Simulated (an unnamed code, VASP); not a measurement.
## One calculation of MoSeS, two programs

The input INCAR:

```
  PREC = Accurate
  ENCUT = 400
  EDIFF = 1E-6
  ISMEAR = 0
  SIGMA = 0.04
  LREAL = F
  LASPH = T
  NELM = 120
  ALGO = Normal
  ISIF = 2
  LWAVE = F
  LCHARG = F
  LDIPOL = T
  IDIPOL = 3
  DIPOL = 0.5 0.5 0.623
  GGA = CA
  NBANDS = 20
  GGA_COMPAT = F
  NELMDL = -8
```

Contents of KPOINTS:

```
regular mesh
0
Gamma
  12 12 1
```

File POSCAR:

```
MoSeS
1.0
    3.1506981807      0.0000000000      0.0000000000
   -1.5753490903      2.7285846641      0.0000000000
    0.0000000000      0.0000000000     24.3200000000
S Mo Se
1 1 1
Direct
    0.3333333333      0.6666666667      0.5577526200
    0.6666666667      0.3333333333      0.6207534569
    0.3333333333      0.6666666667      0.6907140145
```

Input for the unnamed code:

```yaml
crystal:
  lattice:
    - [3.1506981807, 0.0, 0.0]
    - [-1.5753490903, 2.7285846641, 0.0]
    - [0.0, 0.0, 24.32]
  atoms:
    - { symbol: S, position: [0.3333333333, 0.6666666667, 0.55775262] }
    - { symbol: Mo, position: [0.6666666667, 0.3333333333, 0.6207534569] }
    - { symbol: Se, position: [0.3333333333, 0.6666666667, 0.6907140145] }
basis:
  ecutwfc: 420
kpoints:
  mp_grid: { grid: [12, 12, 1] }
hamiltonian:
  xc: lda
  pseudopotentials: { kind: paw, paw: { folder: soft_1 } }
scf:
  occupations: { method: gaussian, width: 0.04 }
  n_extra_bands: 7
  max_iter: 160
output:
  forces: true
  eigenvalues: true
efield:
  axis: 3
  dipole_correction: true
```

Alike in both runs: task single point; functional LDA; k mesh 12 × 12 × 1; occupations gaussian, width 0.04 eV; no spin polarisation.

```csv
,VASP,unnamed code
version,VASP 6.6.1,unnamed code
potentials or method,"VASP PAW LDA potentials, release 64 (S, Mo_sv, Se), cutoff 400 eV","scalar-relativistic, plane waves, PAW"
valence electrons in the cell,26,36
```

```csv
,VASP,unnamed code,unnamed code less VASP
gap on the k mesh at the Fermi level (eV),1.71,1.70,-0.005
least direct gap on the mesh (eV),1.88,1.87,-0.004
rms of the force components (eV/Å),0.046,0.020,-0.0259
```

The unnamed code warns that its potentials were made for another functional, while VASP's fit it. LDA's correlation is that of Perdew and Zunger in VASP and of Perdew and Wang (1992) in the unnamed code. Atom by atom the forces differ by 0.035 eV/Å (rms over components). VASP's potentials hold 26 valence electrons a cell and the unnamed code's 36, so a difference there can come from the potentials and not from the codes.

Run times:

|  | unnamed code | VASP |
| --- | --- | --- |
| wall time | 4.7 s | not given |
| run on | 2 threads | 1 core |
| processor | AMD EPYC 7R43 (Zen 3) | Intel Xeon 6975P-C |
| launch command | `dft run input.yaml --threads 2 --pin off --max-ram 5120MiB --backend cpu --events-out ev --progress --plain --runs-dir out` | `mpirun -np 1 vasp_std > vasp.out` |

Each time is that of a single run on a shared host, so it is rough. A run may also have computed things that aren't shown. The unnamed code was a development build.
